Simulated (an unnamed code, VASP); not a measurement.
One calculation of Ga2Sb2CO, two programs

Contents of INCAR:

```
SYSTEM = Ga2Sb2CO
ALGO = Normal
DIPOL = 0.5 0.5 0.353
EDIFF = 1E-6
ENCUT = 1000
GGA = PE
GGA_COMPAT = .FALSE.
IDIPOL = 3
ISIF = 2
ISMEAR = 0
IVDW = 12
LASPH = .TRUE.
LCHARG = .TRUE.
LDIPOL = .TRUE.
LELF = .TRUE.
LREAL = .FALSE.
LVACPOTAV = .TRUE.
LVHAR = .TRUE.
LWAVE = .FALSE.
NBANDS = 42
NELM = 120
NELMDL = -8
PREC = Accurate
SIGMA = 0.1
```

Contents of KPOINTS:

```
k-points
0
G
  6 6 1
  0 0 0
```

File POSCAR:

```
Ga2Sb2CO
1.0
    4.3343814621      0.0000000000      0.0000000000
   -2.1671907311      3.7536844559      0.0000000000
    0.0000000000      0.0000000000     23.3197422777
Sb Ga O C
2 2 1 1
Direct
    0.0000000000      0.0000000000      0.1715284823
    0.3333333333      0.6666666667      0.3301590654
    0.3333333333      0.6666666667      0.2094685204
    0.6666666667      0.3333333333      0.3632005095
    1.0000000000      1.0000000000      0.4961350833
    1.0000000000      1.0000000000      0.5454495220
```

Input for the unnamed code:

```yaml
crystal:
  lattice:
    - [4.3343814621, 0.0, 0.0]
    - [-2.1671907311, 3.7536844559, 0.0]
    - [0.0, 0.0, 23.3197422777]
  atoms:
    - { symbol: Sb, position: [0.0, 0.0, 0.1715284823] }
    - { symbol: Ga, position: [0.3333333333, 0.6666666667, 0.2094685204] }
    - { symbol: Sb, position: [0.3333333333, 0.6666666667, 0.3301590654] }
    - { symbol: Ga, position: [0.6666666667, 0.3333333333, 0.3632005095] }
    - { symbol: O, position: [1.0, 1.0, 0.4961350833] }
    - { symbol: C, position: [1.0, 1.0, 0.545449522] }
basis:
  ecutwfc: 420
kpoints:
  mp_grid: { grid: [6, 6, 1] }
hamiltonian:
  xc: pbe
  pseudopotentials: { kind: paw, paw: { folder: soft_1 } }
  dispersion: d3bj
scf:
  occupations: { method: gaussian, width: 0.1 }
output:
  forces: true
  eigenvalues: true
efield:
  axis: 3
  dipole_correction: true
  ramp_width: 0.04
```

Alike in both runs: task single point; functional PBE; dispersion D3(BJ); k mesh 6 × 6 × 1; occupations gaussian, width 0.1 eV; no spin polarisation.

|  | VASP | unnamed code |
| --- | --- | --- |
| version | VASP 6.6.1 | unnamed code |
| potentials or method | VASP PAW PBE potentials, release 64 (Sb_d_GW, Ga_d, O_h, C_h) | scalar-relativistic, plane waves, PAW |
| plane-wave cutoff (eV) | 1000 | 420 |
| valence electrons in the cell | 66 | 66 |

The unnamed code gave:

- gap on the k mesh at the Fermi level (eV): 0.03
- least direct gap on the mesh (eV): 0.16
- rms of the force components (eV/Å): 0.494

Question: Which values does VASP return?

Answer: gap on the k mesh at the Fermi level (eV): 0.02; least direct gap on the mesh (eV): 0.15; rms of the force components (eV/Å): 0.496.

Neither program's run includes spin-orbit coupling.

How long it took:

- unnamed code: 11 s of wall time on 1 thread of an Arm Neoverse V2, started by `dft run input.yaml --threads 1 --pin off --max-ram 3072MiB --backend cpu --events-out ev --progress --plain --runs-dir out`.

Each time is that of a single run on a host shared with other jobs, which can slow it. A run may also have computed things that aren't shown. The unnamed code was a development build.
